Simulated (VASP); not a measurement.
Here is a VASP 6.6.1 calculation.

File POSCAR:

```
PbIF
1.0
    4.2166438895      0.0000000000      0.0000000000
    0.0000000000      4.2166438895      0.0000000000
    0.0000000000      0.0000000000      9.3566289364
Pb I F
2 2 2
Direct
    0.2500000000      0.2500000000      0.1543025945
    0.7500000000      0.7500000000      0.8456974055
    0.2500000000      0.2500000000      0.6757398324
    0.7500000000      0.7500000000      0.3242601676
    0.7500000000      0.2500000000      0.0000000000
    0.2500000000      0.7500000000      0.0000000000
```

Contents of INCAR.step1:

```
SYSTEM = PbIF
ALGO = Normal ; EDIFF = 1E-4
ENCUT = 520 ; GGA = PE
ISMEAR = 1 ; LASPH = .True.
LCHARG = .False. ; LREAL = .False.
LWAVE = .True. ; NBANDS = 37
NELM = 80 ; PREC = Accurate
SIGMA = 0.1508
```

Contents of INCAR.step2:

```
SYSTEM = PbIF
ALGO = Normal ; EDIFF = 1E-6
ENCUT = 520 ; ISIF = 2
ISMEAR = 1 ; ISTART = 1
LASPH = .True. ; LCHARG = .False.
LMIXTAU = .True. ; LREAL = .False.
LWAVE = .False. ; METAGGA = R2SCAN
NBANDS = 37 ; NELM = 80
PREC = Accurate ; SIGMA = 0.1508
```

File KPOINTS:

```
k-points
0
Gamma
  6 6 4
  0 0 0
```

Potentials or basis: VASP PAW PBE potentials, release 64 (Pb_d, I, F).

Run with:

```console
$ cat potpaw_PBE.64/Pb_d/POTCAR potpaw_PBE.64/I/POTCAR potpaw_PBE.64/F/POTCAR > POTCAR
$ cp INCAR.step1 INCAR
$ mpirun -np 1 vasp_std > vasp.out
$ cp INCAR.step2 INCAR
$ mpirun -np 1 vasp_std > vasp.out
```

Problem. Estimate the largest force.

Solution. 0.032 eV/Å.

Problem. Predict the pressure.

Solution. 0.0 GPa.

Forces on the atoms (eV/Å):
```
Pb   0.000  0.000  0.032
Pb   0.000  0.000 -0.032
I    0.000  0.000 -0.001
I    0.000  0.000  0.001
F    0.000  0.000  0.000
F    0.000  0.000  0.000
```

Caveat: the PAW data sets were made with another functional, which shifts forces and pressure a little.

Timing: the r2SCAN single point behind this (6 atoms in its input) took 8.2 min of wall time on one MPI rank of Intel Xeon Platinum 8259CL (Skylake/Cascade Lake). The host was shared, so the time is rough.
